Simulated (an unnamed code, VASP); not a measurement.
One calculation of TiSi16, two programs

```xyz
17
Lattice="0.0000 5.4300 5.4300 5.4300 0.0000 5.4300 5.4300 5.4300 0.0000" Properties=species:S:1:pos:R:3 pbc="T T T"
Si   -0.0173    0.0194   -0.0163
Si    1.3560    1.3265    1.3574
Si    2.7595    2.6728   -0.0458
Si    4.1057    4.0758    1.3570
Si    2.7298    0.0192    2.7307
Si    4.0712    1.3610    4.0720
Si    5.4131    2.7023    2.7306
Si    6.7870    4.0752    4.0379
Si   -0.0472    2.6723    2.7609
Si    1.3559    4.0756    4.1067
Si    2.7594    5.4782    2.7604
Si    4.0718    6.7892    4.0736
Si    2.7297    2.7022    5.4139
Si    4.0370    4.0749    6.7882
Si    5.3843    5.4772    5.3852
Si    6.7869    6.8247    6.7878
Ti    6.7866    4.0748    6.7880
```

Alike in both runs: functional PBE; dispersion D3(BJ); k mesh 2 × 2 × 2; occupations fermi-dirac, width 0.02 eV; no spin polarisation.

The unnamed code relaxed the structure, and its values are those at the end. VASP's run is a single point on that final structure, the one shown.

```csv
,VASP,unnamed code
version,VASP 6.6.1,unnamed code
potentials or method,"VASP PAW PBE potentials, release 64 (Si, Ti_sv)","scalar-relativistic, plane waves, PAW"
plane-wave cutoff (eV),520,420
valence electrons in the cell,76,76
```

```tsv
	VASP	unnamed code	unnamed code less VASP
rms of the force components (eV/Å)	0.007	0.008	+0.0009
```

The k mesh is coarse, so the values compare programs but aren't converged.

Cost of the runs:

|  | unnamed code | VASP |
| --- | --- | --- |
| wall time | 36 s | not given |
| run on | 1 thread | 1 core |
| processor | Arm Neoverse V1 | AMD EPYC 9R45 (Zen 5) |
| launch command | `dft run input.yaml --threads 1 --pin off --max-ram 3072MiB --backend cpu --events-out ev --progress --plain --runs-dir out` | `mpirun -np 1 vasp_std > vasp.out` |

Each time is that of a single run on a shared host, so it is rough. The unnamed code's time covers its whole relaxation, of 4 steps. The unnamed code was a development build.
